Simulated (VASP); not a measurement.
# Si4IO7 (a cell with a defect): single point with PBEsol

The system is Si4IO7 (a cell with a defect).

```
Si O I
1.0
     4.19435    0.00000    0.00000
     0.00000    4.19435    0.00000
     0.00000    0.00000    5.35710
Si O I
4 7 1
Cartesian
  0.1365 0.0880 0.1211
  0.0206 4.1081 2.6856
  2.0683 2.3785 1.3998
  2.2903 1.9597 3.8692
  1.3559 1.4066 0.0604
  3.0747 3.0171 5.3104
  2.7602 2.8839 2.7743
  0.6586 3.5542 1.4130
  0.6903 3.3153 3.9834
  3.3182 0.5893 1.2341
  3.3288 0.7298 4.0936
  1.3356 1.1863 2.6406
```

```
Program                : VASP 6.6.1
Task                   : single point
Functional             : PBEsol
Potentials or basis    : VASP PAW PBE potentials, release 64 (Si, O, I)
Cutoff                 : 520 eV
k mesh                 : 2 × 2 × 2, shifted
Occupations            : fermi-dirac, width 0.05 eV
Spin                   : no spin polarisation
Dipole correction      : no
Charge                 : 1
Further INCAR settings : ALGO = Normal; EDIFF = 1e-06; NBANDS = 44; NELECT = 64.0
```

| Property | Result |
| --- | --- |
| Largest force | 41.857 eV/Å |

Forces in eV/Å, atoms in the order of the input:
```
Si   -1.963   0.416  -8.771
Si  -21.744 -13.236   5.953
Si    8.388  11.036 -21.505
Si   15.975  14.629  35.816
O    -1.190  -0.636  -0.849
O    -3.584  -3.618   1.335
O     7.130   7.662  -4.474
O     8.327 -10.015  -3.059
O     2.070   0.262   1.628
O    -2.888   5.438   4.640
O     2.417   0.096  -0.996
I   -12.937 -12.036  -9.719
```

Levels at points of the mesh, in eV from the Fermi level:
```tsv
k point	band 30	band 31	band 32	band 33	band 34	band 35
(0.25, 0.25, 0.25)	-2.47	-1.91	-1.31	3.89	4.76	5.24
```

Wall time 26 s on 1 thread of Intel(R) Xeon(R) Processor (Emerald Rapids), with other jobs on the host, peak memory 0.2 GiB.

Caveat: the k points lie up to 0.75 Å⁻¹ apart; the cell carries a net charge on a neutralising background, which shifts energy and pressure; the cell is charged against a uniform background, so pressure and absolute levels hang on convention; atoms lie so close that the PAW spheres overlap strongly, which falsifies energies and pressures; the PAW data sets were made with another functional, which shifts forces and pressure a little; spin-orbit coupling is left out, which moves the levels of the heavy elements.
